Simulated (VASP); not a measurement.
Here is a VASP 6.6.1 calculation.

INCAR

```
ALGO = Normal ; DIPOL = 0.5 0.5 0.385
EDIFF = 1E-6 ; ENCUT = 400
GGA = PE ; GGA_COMPAT = False
IDIPOL = 3 ; ISIF = 2
ISMEAR = 0 ; IVDW = 12
LASPH = True ; LCHARG = True
LDIPOL = True ; LELF = True
LREAL = False ; LVACPOTAV = True
LVHAR = True ; LWAVE = False
NBANDS = 26 ; NELM = 120
NELMDL = -8 ; PREC = Accurate
SIGMA = 0.05
```

File KPOINTS:

```
k-points
0
Gamma
  6 6 1
```

POSCAR

```
InSb
1.0
    4.6453220799      0.0000000000      0.0000000000
   -2.3226610400      4.0229669299      0.0000000000
    0.0000000000      0.0000000000     19.0491156800
In Sb
2 2
Direct
    0.3333333333      0.6666666667      0.2768925303
    1.1111111111      1.2222222222      0.5327867104
    0.6666666667      0.3333333333      0.2362314385
    0.7777777778      1.5555555556      0.4921256187
```

Potentials or basis: VASP PAW PBE potentials, release 64 (In_d, Sb).

Command:

```bash
$ cat potpaw_PBE.64/In_d/POTCAR potpaw_PBE.64/Sb/POTCAR > POTCAR
$ mpirun -np 1 vasp_std > vasp.out
```

Problem. What does it give for the dispersion energy per atom?

Solution. -0.186 eV.

Problem. Predict the largest force.

Solution. 0.157 eV/Å.

Problem. What does it give for the band gap on the k mesh?

Solution. 0.22 eV (least direct gap 0.24 eV).

Forces in eV/Å, atoms in the order of the input:
```
In   0.000  0.012  0.126
In   0.000 -0.020  0.024
Sb   0.000 -0.031  0.002
Sb   0.000  0.040 -0.152
```

Caveat: the cell differs from its parent crystal (layers slid over each other); semilocal functionals underestimate gaps, and a narrow one can read as zero; spin-orbit coupling is left out, which moves the levels of the heavy elements.

Time and hardware: the PBE+D3(BJ) single point behind this (4 atoms in its input) needed 2.3 min on one MPI rank of Intel Xeon 8481C. The host was shared, so the time is rough.
